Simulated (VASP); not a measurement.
Set up this calculation in VASP 6.6.1, as the native input.

* Task: single point
* Functional: PBE
* Potentials or basis: VASP PAW PBE potentials, release 64 (Ta_pv, O, F)
* Cutoff: 520 eV
* k mesh: 6 × 6 × 4
* Occupations: gaussian, width 0.1 eV
* Spin: no spin polarisation
* Dipole correction: no
* Further INCAR settings: ALGO = Normal; EDIFF = 1e-07; NBANDS = 19

The structure of TaOF lies in POSCAR:

```
TaOF
1.0
    3.5019693200      0.0000000000      0.0000000000
   -1.7509846600      3.0327943900      0.0000000000
    0.0000000000      0.0000000000      3.9371075600
Ta O F
1 1 1
Direct
    0.3333333300      0.6666666700      0.5000000000
    0.6666666700      0.3333333300      0.0000000000
    0.0000000000      0.0000000000      0.5000000000
```

The cell was generated, and may not be a known phase.

One way to write it, as run:

INCAR

```
SYSTEM = TaOF
PREC = Accurate
ENCUT = 520
EDIFF = 1E-7
ISMEAR = 0
SIGMA = 0.1
LREAL = .FALSE.
LASPH = .TRUE.
NELM = 100
ALGO = Normal
ISIF = 2
LWAVE = .FALSE.
LCHARG = .FALSE.
GGA = PE
NBANDS = 19
```

KPOINTS

```
regular mesh
0
G
  6 6 4
  0 0 0
```

Potentials or basis: VASP PAW PBE potentials, release 64 (Ta_pv, O, F).

Run with:

```sh
$ cat potpaw_PBE.64/Ta_pv/POTCAR potpaw_PBE.64/O/POTCAR potpaw_PBE.64/F/POTCAR > POTCAR
$ mpirun -np 1 vasp_std > vasp.out
```

It gave:

- Pressure: -10.5 GPa
- Band gap on the k mesh: zero (bands 12 and 13 overlap by 1.26 eV)

Caveat: the k points lie up to 0.40 Å⁻¹ apart, too coarse for converged energies and pressures of a metal; spin-orbit coupling is left out, which moves the levels of the heavy elements.

Wall time 20 s on 1 thread of Intel Xeon 8481C, on a shared host, peak memory 0.17 GiB.
